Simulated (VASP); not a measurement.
A run of VASP 6.6.1 is set up as follows.

Contents of POSCAR:

```
CrCuO2
1.0
   -4.4961454397     -2.5958507800      0.0125385799
    1.5153472062     -2.6246583522      0.0000000000
    1.4865958373      0.8582865068      5.7180683068
Cr Cu O
2 2 4
Direct
    0.5000000000      0.0000000000      1.5000000000
    1.0000000000      0.5000000000      1.5000000000
    0.0000000000      0.0000000000      0.0000000000
    0.5000000000      0.5000000000      0.0000000000
    0.1070546113      0.0000000000      0.3239335137
    0.8929453887      0.0000000000      2.6760664863
    0.6070546116      0.5000000000      0.3239335121
    1.3929453884      0.5000000000      2.6760664879
```

Contents of INCAR.step1:

```
SYSTEM = CrCuO2
ALGO = Normal ; EDIFF = 1E-5
ENCUT = 660 ; GGA = PE
GGA_COMPAT = .FALSE. ; ISMEAR = 0
ISPIN = 2 ; KPAR = 4
LASPH = .TRUE. ; LCHARG = .FALSE.
LMAXMIX = 4 ; LREAL = .FALSE.
LWAVE = .TRUE. ; MAGMOM = 2.67 -2.67 -0.05 0.05 0 0 0 0
NBANDS = 49 ; NELM = 200
PREC = Accurate ; SIGMA = 0.05
```

Contents of INCAR.step2:

```
SYSTEM = CrCuO2
ALGO = Normal ; EDIFF = 1E-6
ENCUT = 660 ; GGA_COMPAT = .FALSE.
ISIF = 2 ; ISMEAR = 0
ISPIN = 2 ; ISTART = 1
KPAR = 4 ; LASPH = .TRUE.
LCHARG = .FALSE. ; LMAXMIX = 4
LMIXTAU = .TRUE. ; LORBIT = 11
LREAL = .FALSE. ; LWAVE = .FALSE.
MAGMOM = 2.67 -2.67 -0.05 0.05 0 0 0 0 ; METAGGA = R2SCAN
NBANDS = 49 ; NELM = 200
PREC = Accurate ; SIGMA = 0.05
```

The input KPOINTS:

```
k-points
0
G
  6 8 4
  0 0 0
```

Potentials or basis: VASP PAW PBE potentials, release 64 (Cr_pv, Cu, O).

Launch:

```bash
$ cat potpaw_PBE.64/Cr_pv/POTCAR potpaw_PBE.64/Cu/POTCAR potpaw_PBE.64/O/POTCAR > POTCAR
$ cp INCAR.step1 INCAR
$ mpirun -np 4 vasp_std > vasp.out
$ cp INCAR.step2 INCAR
$ mpirun -np 4 vasp_std > vasp.out
```

Q: Predict the net moment.

A: 0.00 μB per cell.

Q: Estimate the pressure.

A: -5.1 GPa.

Q: Estimate the largest force.

A: 0.014 eV/Å.

Q: What does it give for the band gap on the k mesh?

A: 1.48 eV.

Forces on the atoms (eV/Å):
```
Cr   0.000  0.000  0.000
Cr   0.000  0.000  0.000
Cu   0.000  0.000  0.000
Cu   0.000  0.000  0.000
O    0.002  0.001  0.014
O   -0.002 -0.001 -0.014
O    0.002  0.001  0.014
O   -0.002 -0.001 -0.014
```

Caveat: the cell stands under tension; the PAW data sets were made with another functional, which shifts forces and pressure a little. r2SCAN opens gaps a little over a GGA but as a rule still falls short of measured ones.

Run time: the r2SCAN single point behind this (8 atoms in its input) needed 7.5 min (wall time) on 4 MPI ranks of Intel Xeon 6975P-C (Granite Rapids). The host was shared with other jobs, which can slow a run.
